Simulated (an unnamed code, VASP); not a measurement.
Be2H in VASP and in the unnamed code

```
Be H
1.0
     4.00862    0.00000    0.00000
     0.00000    4.00862    0.00000
     0.00000    0.00000    3.63519
Be H
4 2
Direct
  0.25000 0.75000 0.00000
  0.75000 0.25000 0.00000
  0.75000 0.75000 0.00000
  0.25000 0.25000 0.00000
  0.50000 0.00000 0.23352
  0.00000 0.50000 0.76648
```

Alike in both runs: functional PBE; k mesh 4 × 4 × 6; occupations gaussian, width 0.1 eV; no spin polarisation.

The unnamed code relaxed the structure, and its values are those at the end. VASP's run is a single point on that final structure, the one shown.

```csv
,VASP,unnamed code
version,VASP 6.6.1,unnamed code
potentials or method,"VASP PAW PBE potentials, release 64 (Be, H)","scalar-relativistic, plane waves, PAW"
plane-wave cutoff (eV),520,420
valence electrons in the cell,10,10
```

|  | VASP | unnamed code | unnamed code less VASP |
| --- | --- | --- | --- |
| gap on the k mesh at the Fermi level (eV) | none | none | - |
| pressure (GPa) | 0.0 | 0.0 | -0.01 |

A gap of «none» marks a metal or a gap that the smearing closes.

The k mesh is coarse, so the values compare programs but aren't converged.

How long it took:

|  | VASP | unnamed code |
| --- | --- | --- |
| wall time | not given | 23 s |
| run on | 1 core | 1 thread |
| processor | Intel Xeon 8259CL | Arm Neoverse N1 |
| launch command | `mpirun -np 1 vasp_std > vasp.out` | `dft run input.yaml --threads 1 --pin off --max-ram 2560MiB --backend cpu --events-out ev --progress --plain --runs-dir out` |

Each run was timed once on a host shared with other jobs, which can slow it. The unnamed code's time covers its whole relaxation, of 12 steps. The unnamed code was a development build.
